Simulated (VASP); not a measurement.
# Na (Im-3m) in VASP: a series of runs

Runs on Na. Level: LDA. Tasks: single point, relaxation of cell and atoms.

All numbers are computed with VASP 6.6.1; they aren't measurements. Logs are shortened: lines on timing, memory, paths and dates and some standing lists are left out, and cuts for length are marked.

## (1) The cell of the first run

Symmetry: Im-3m, No. 229, cubic system. The conventional cell has a = 4.056 Å, b = 4.056 Å, c = 4.056 Å, α = 90.00°, β = 90.00°, γ = 90.00°. Within 4.6 Å of Na (site symmetry m-3m) lie 14 Na at 3.51 to 4.06 Å.

## (2) Single point, LDA

INCAR reads:

```
SYSTEM = Na
PREC = Accurate
ENCUT = 500
EDIFF = 1E-6
ISMEAR = 0
SIGMA = 0.1
LREAL = .FALSE.
LASPH = .TRUE.
NELM = 120
ALGO = Normal
ISIF = 2
LWAVE = .FALSE.
LCHARG = .FALSE.
GGA = CA
NBANDS = 10
GGA_COMPAT = .FALSE.
```

KPOINTS reads:

```
Automatic mesh
0
G
  7 7 7
  0 0 0
```

POSCAR reads:

```
Na
1.0
   -2.0282469412      2.0282469412      2.0282469412
    2.0282469412     -2.0282469412      2.0282469412
    2.0282469412      2.0282469412     -2.0282469412
Na
1
Direct
    0.0000000000      0.0000000000      0.0000000000
```

Potentials or basis: VASP PAW LDA potentials, release 64 (Na_pv).

Launch:

```sh
$ cat potpaw_LDA.64/Na_pv/POTCAR > POTCAR
$ mpirun -np 1 vasp_std > vasp.out
```

OUTCAR:

```text
SYSTEM = Na
   PREC = Accurate
   ENCUT = 500
   EDIFF = 1E-6
   ISMEAR = 0
   LREAL = .FALSE.
   LASPH = .TRUE.
   NELM = 120
   ISIF = 2
   GGA = CA

 ion  position               nearest neighbor table
   1  0.000  0.000  0.000-

  LATTYP: Found a body centered cubic cell.
 ALAT       =     4.0564938824

  Lattice vectors:

 A1 = (  -2.0282469412,   2.0282469412,   2.0282469412)
 A2 = (   2.0282469412,  -2.0282469412,   2.0282469412)
 A3 = (   2.0282469412,   2.0282469412,  -2.0282469412)

Analysis of symmetry for initial positions (statically):
=====================================================================
 Subroutine PRICEL returns:
 Original cell was already a primitive cell.

 Routine SETGRP: Setting up the symmetry group for a
 body centered cubic supercell.

 Subroutine GETGRP returns: Found 48 space group operations
 (whereof 48 operations were pure point group operations)
 out of a pool of 48 trial point group operations.

The static configuration has the point symmetry O_h .

Analysis of symmetry for dynamics (positions and initial velocities):
=====================================================================
 Subroutine PRICEL returns:
 Original cell was already a primitive cell.

 Routine SETGRP: Setting up the symmetry group for a
 body centered cubic supercell.

 Subroutine GETGRP returns: Found 48 space group operations
 (whereof 48 operations were pure point group operations)
 out of a pool of 48 trial point group operations.

The dynamic configuration has the point symmetry O_h .

 Subroutine INISYM returns: Found 48 space group operations
 (whereof 48 operations are pure point group operations),
 and found     1 'primitive' translations

----------------------------------------------------------------------------------------

                                     Primitive cell

  volume of cell :      33.3751

  direct lattice vectors                    reciprocal lattice vectors
    -2.028246941  2.028246941  2.028246941     0.000000000  0.246518306  0.246518306
     2.028246941 -2.028246941  2.028246941     0.246518306  0.000000000  0.246518306
     2.028246941  2.028246941 -2.028246941     0.246518306  0.246518306  0.000000000

  length of vectors
     3.513026752  3.513026752  3.513026752     0.348629532  0.348629532  0.348629532

  position of ions in fractional coordinates (direct lattice)
     0.000000000  0.000000000  0.000000000

  ion indices of the primitive-cell ions
   primitive index   ion index
                 1           1

----------------------------------------------------------------------------------------

 KPOINTS: Automatic mesh

Automatic generation of k-mesh.
 Grid dimensions read from file:
 generate k-points for:    7    7    7

 Generating k-lattice:

  Cartesian coordinates                     Fractional coordinates (reciprocal lattice)
     0.000000000  0.035216901  0.035216901     0.142857143  0.000000000  0.000000000
     0.035216901  0.000000000  0.035216901     0.000000000  0.142857143  0.000000000
     0.035216901  0.035216901  0.000000000     0.000000000  0.000000000  0.142857143

  Length of vectors
     0.049804219  0.049804219  0.049804219

  Shift w.r.t. Gamma in fractional coordinates (k-lattice)
     0.000000000  0.000000000  0.000000000

 Subroutine IBZKPT returns following result:
 ===========================================

 Found     20 irreducible k-points:

 Following reciprocal coordinates:
            Coordinates               Weight
  0.000000  0.000000  0.000000      1.000000
  0.142857  0.000000  0.000000     12.000000
  0.285714  0.000000  0.000000     12.000000
  0.428571  0.000000  0.000000     12.000000
  0.142857  0.142857  0.000000     24.000000
  0.285714  0.142857 -0.000000     48.000000
[... 12 lines left out ...]
 -0.428571 -0.428571  0.285714      8.000000
 -0.428571  0.428571  0.428571      6.000000
   k-points           NKPTS =     20   k-points in BZ     NKDIM =     20   number of bands    NBANDS=     10
   number of dos      NEDOS =    301   number of ions     NIONS =      1
   total plane-waves  NPLWV =  21952
   dimension x,y,z NGX =    28 NGY =   28 NGZ =   28
   dimension x,y,z NGXF=    56 NGYF=   56 NGZF=   56
   ions per type =               1
   NGX,Y,Z   is equivalent  to a cutoff of  13.25, 13.25, 13.25 a.u.
   NGXF,Y,Z  is equivalent  to a cutoff of  26.50, 26.50, 26.50 a.u.
 SYSTEM =  Na
   PREC   = accura    normal or accurate (medium, high low for compatibility)
   ISTART =      0    job   : 0-new  1-cont  2-samecut
   ICHARG =      2    charge: 1-file 2-atom 10-const
   ISPIN  =      1    spin polarized calculation?
   LNONCOLLINEAR =      F non collinear calculations
   LSORBIT =      F    spin-orbit coupling
   LASPH  =      T    aspherical Exc in radial PAW
   ENCUT  =  500.0 eV  36.75 Ry    6.06 a.u.   6.41  6.41  6.41*2*pi/ulx,y,z
   NELM   =    120;   NELMIN=  2; NELMDL= -5     # of ELM steps
   EDIFF  = 0.1E-05   stopping-criterion for ELM
   LREAL  =      F    real-space projection
   EDIFFG = 0.1E-04   stopping-criterion for IOM
   NSW    =      0    number of steps for IOM
   IBRION =     -1    ionic relax: 0-MD 1-quasi-New 2-CG
   NFREE  =      0    steps in history (QN), initial steepest desc. (CG)
   ISIF   =      2    stress and relaxation
   ISYM   =      2    0-nonsym 1-usesym 2-fastsym
   POTIM  = 0.5000    time-step for ionic-motion
   TEBEG  =    0.0;   TEEND  =   0.0 temperature during run
   PSTRESS=    0.0 pullay stress
   NELECT =       7.0000    total number of electrons
   NUPDOWN=      -1.0000    fix difference up-down
   EMIN   =  10.00;   EMAX   =-10.00  energy-range for DOS
   EFERMI =   0.00;   METHOD = LEGACY
   ISMEAR =     0;   SIGMA  =   0.10  broadening in eV -4-tet -1-fermi 0-gaus
   EFERMI_NEDOS =   21; number of points for ismear=-14 and -15
   IALGO  =     38    algorithm
   IMIX   =      4    mixing-type and parameters
     AMIX     =   0.40;   BMIX     =  1.00
     AMIX_MAG =   1.60;   BMIX_MAG =  1.00
  volume/ion in A,a.u.               =      33.38       225.23
  Fermi-wavevector in a.u.,A,eV,Ry     =   0.972673  1.838085 12.872363  0.946092
  Thomas-Fermi vector in A             =   2.102990
   LORBIT       =      0    0 simple, 1 ext, 2 COOP (PROOUT), +10 PAW based schemes
   GGA     = CA    functional components
   LHFCALC =     F    Hartree Fock is set to
   AEXX    =    0.0000 exact exchange contribution
   IVDW    =     0    specifies the selected vdW correction
   LEPSILON=     F    determine dielectric tensor
   LRPA    =     F    only Hartree local field effects (RPA)
 non-spin polarized calculation
 Gauss-broadening in eV      SIGMA  =   0.10
  energy-cutoff  :      500.00
  volume of cell :       33.38
 maximum number of plane-waves:       887
 NGX is ok and might be reduce to    28

 number of electron       7.0000010 magnetization

 Free energy of the ion-electron system (eV)
  ---------------------------------------------------
  ext. energy  EPLUGINS =         0.00000000
  ---------------------------------------------------
  free energy    TOTEN  =        -1.45708176 eV

  energy without entropy =       -1.45357763  energy(sigma->0) =       -1.45532969

 E-fermi :   0.3949     XC(G=0):  -7.0296

 val. band max:        0.3234753000   @ k =  -0.2857   0.4286   0.1429
 cond. band min:       0.6789587560   @ k =  -0.4286   0.4286   0.1429
 fundamental gap:      0.3554834560
 Fermi energy:         0.3949357635

 k-point     1 :       0.0000    0.0000    0.0000
  band No.  band energies     occupation
      1     -24.3970      2.00000
      2     -24.3970      2.00000
      3     -24.3970      2.00000
      4      -3.0425      2.00000
      5      12.7920      0.00000
      6      12.7920      0.00000
      7      12.7920      0.00000
      8      13.9654      0.00000
      9      13.9654      0.00000
     10      14.6725      0.00000

 k-point     2 :       0.1429    0.0000    0.0000
  band No.  band energies     occupation
      1     -24.4070      2.00000
      2     -24.4003      2.00000
      3     -24.3969      2.00000
      4      -2.6561      2.00000
      5       9.6526      0.00000
      6      11.3315      0.00000
      7      11.8558      0.00000
      8      12.3653      0.00000
      9      13.1129      0.00000
     10      15.0641      0.00000

 k-point     3 :       0.2857    0.0000    0.0000
  band No.  band energies     occupation
      1     -24.4294      2.00000
      2     -24.4077      2.00000
      3     -24.3970      2.00000
      4      -1.5163      2.00000
      5       5.9790      0.00000
      6       9.9176      0.00000
      7      10.8239      0.00000
      8      11.0789      0.00000
      9      12.2475      0.00000
     10      16.0005      0.00000

 k-point     4 :       0.4286    0.0000    0.0000
  band No.  band energies     occupation
      1     -24.4471      2.00000
      2     -24.4136      2.00000
      3     -24.3970      2.00000
      4       0.3205      1.70763
      5       2.8762      0.00000
      6       9.1926      0.00000
      7      10.2892      0.00000
      8      10.4375      0.00000
      9      11.6147      0.00000
     10      17.1907      0.00000
[... 170 lines left out ...]
 k-point    18 :      -0.4286    0.4286    0.2857
  band No.  band energies     occupation
      1     -24.4386      2.00000
      2     -24.4259      2.00000
      3     -24.4204      2.00000
      4       1.7387      0.00000
      5       4.2225      0.00000
      6       6.4689      0.00000
      7       7.1173      0.00000
      8       9.4748      0.00000
      9      12.2432      0.00000
     10      15.7236      0.00000

 k-point    19 :      -0.4286   -0.4286    0.2857
  band No.  band energies     occupation
      1     -24.4354      2.00000
      2     -24.4354      2.00000
      3     -24.4221      2.00000
      4       3.5529      0.00000
      5       3.5529      0.00000
      6       4.6780      0.00000
      7       8.4068      0.00000
      8       8.4068      0.00000
      9      10.7158      0.00000
     10      16.0407      0.00000

 k-point    20 :      -0.4286    0.4286    0.4286
  band No.  band energies     occupation
      1     -24.4344      2.00000
      2     -24.4327      2.00000
      3     -24.4327      2.00000
      4       3.4412      0.00000
      5       5.4047      0.00000
      6       5.8403      0.00000
      7       5.8403      0.00000
      8       7.0711      0.00000
      9       9.7274      0.00000
     10      19.3098      0.00000

------------------------ aborting loop because EDIFF is reached ----------------------------------------

  FORCE on cell =-STRESS in cart. coord.  units (eV):
  Direction    XX          YY          ZZ          XY          YZ          ZX
  --------------------------------------------------------------------------------------
  -------------------------------------------------------------------------------------
  Total       -0.0164046     -0.0164046     -0.0164046      0.0000000      0.0000000      0.0000000
  in kB       -0.7875037     -0.7875037     -0.7875037      0.0000000      0.0000000      0.0000000
  external PRESSURE =      -0.7875037 kB  Pullay stress =       0.0000000 kB

 VOLUME and BASIS-vectors are now :
 -----------------------------------------------------------------------------
  energy-cutoff  :      500.00
  volume of cell :       33.38
      direct lattice vectors                 reciprocal lattice vectors
    -2.028246941  2.028246941  2.028246941     0.000000000  0.246518306  0.246518306
     2.028246941 -2.028246941  2.028246941     0.246518306  0.000000000  0.246518306
     2.028246941  2.028246941 -2.028246941     0.246518306  0.246518306  0.000000000

 POSITION                                       TOTAL-FORCE (eV/Angst)
 -----------------------------------------------------------------------------------
      0.00000      0.00000      0.00000         0.000000      0.000000     -0.000000
 -----------------------------------------------------------------------------------
    total drift:                               -0.000000     -0.000000     -0.000000

  FREE ENERGIE OF THE ION-ELECTRON SYSTEM (eV)
  ---------------------------------------------------
  free  energy   TOTEN  =        -1.4570817559 eV

  energy  without entropy=       -1.4535776312  energy(sigma->0) =       -1.45532969
```

It took 6 s on 1 thread of Intel Xeon 8259CL, shared host; peak memory 0.13 GiB.

What came out:

* Free energy: -1.4571 eV
* Pressure: -0.1 GPa
* Band gap on the k mesh: zero (an odd number of electrons rules out a gap without spin polarisation)

Levels at points of the mesh, in eV from the Fermi level:
```csv
k point,band 1,band 2,band 3,band 4,band 5,band 6,band 7,band 8,band 9
"(0.00, 0.00, 0.00)",-24.79,-24.79,-24.79,-3.44,12.40,12.40,12.40,13.57,13.57
```

## (3) Relaxation of cell and atoms, LDA

This run uses another cell than the first one, of 39.26 Å³/atom.

INCAR reads:

```
PREC = Accurate
ENCUT = 500
EDIFF = 1E-7
ISMEAR = 0
SIGMA = 0.1
LREAL = False
LASPH = True
NELM = 120
ALGO = Normal
ISIF = 3
LWAVE = False
LCHARG = False
IBRION = 2
NSW = 80
EDIFFG = -0.02
GGA_COMPAT = False
NELMIN = 4
```

KPOINTS reads:

```
Automatic mesh
0
Gamma
  7 7 7
```

POSCAR reads:

```
Na
1.0
   -2.1410000000      2.1410000000      2.1410000000
    2.1410000000     -2.1410000000      2.1410000000
    2.1410000000      2.1410000000     -2.1410000000
Na
1
Direct
    0.0000000000      0.0000000000      0.0000000000
```

Potentials or basis: VASP PAW LDA potentials, release 64 (Na_pv).

Launch:

```sh
$ cat potpaw_LDA.64/Na_pv/POTCAR > POTCAR
$ mpirun -np 1 vasp_std > vasp.out
```

Run time: 11 s. Hardware: 1 thread of Intel Xeon 8259CL, shared host; peak memory 0.13 GiB.

The run converged. Its results:

* Free energy: -1.4574 eV
* Relaxed volume: 33.22 Å³/atom
* Relaxed cell: a = 3.508 Å, b = 3.508 Å, c = 3.508 Å, α = 109.47°, β = 109.47°, γ = 109.47°
* Space group after relaxing (to 0.1 Å): Im-3m (No. 229)
* Energy gained by relaxing: 24.1 meV/atom
* Ionic steps: 3
* Pressure after relaxing: 0.0 GPa
* Band gap on the k mesh: zero (an odd number of electrons rules out a gap without spin polarisation)

The path:
```csv
step,energy change (eV),largest force (eV/Å),pressure (GPa),volume (Å³)
1,0.0000,0.0000,-1.14,39.26
2,-0.0102,0.0000,-0.94,37.68
3,-0.0241,0.0000,0.01,33.22
```

Final structure:
```yaml
crystal:
  lattice:
    - [-2.02512, 2.02512, 2.02512]
    - [2.02512, -2.02512, 2.02512]
    - [2.02512, 2.02512, -2.02512]
  atoms:
    - { symbol: Na, position: [0.00000, 0.00000, 0.00000] }
```

Levels at points of the mesh, in eV from the Fermi level:
| k point | band 1 | band 2 | band 3 | band 4 | band 5 | band 6 | band 7 |
| --- | --- | --- | --- | --- | --- | --- | --- |
| (0.00, 0.00, 0.00) | -24.79 | -24.79 | -24.79 | -3.45 | 12.43 | 12.43 | 12.43 |

Caveat: the volume moved by over 15 % at a fixed basis, so the end points are rough. LDA usually gives volumes a few per cent too small.

The gap in the log of VASP goes by the Fermi energy; the results here count the filled bands.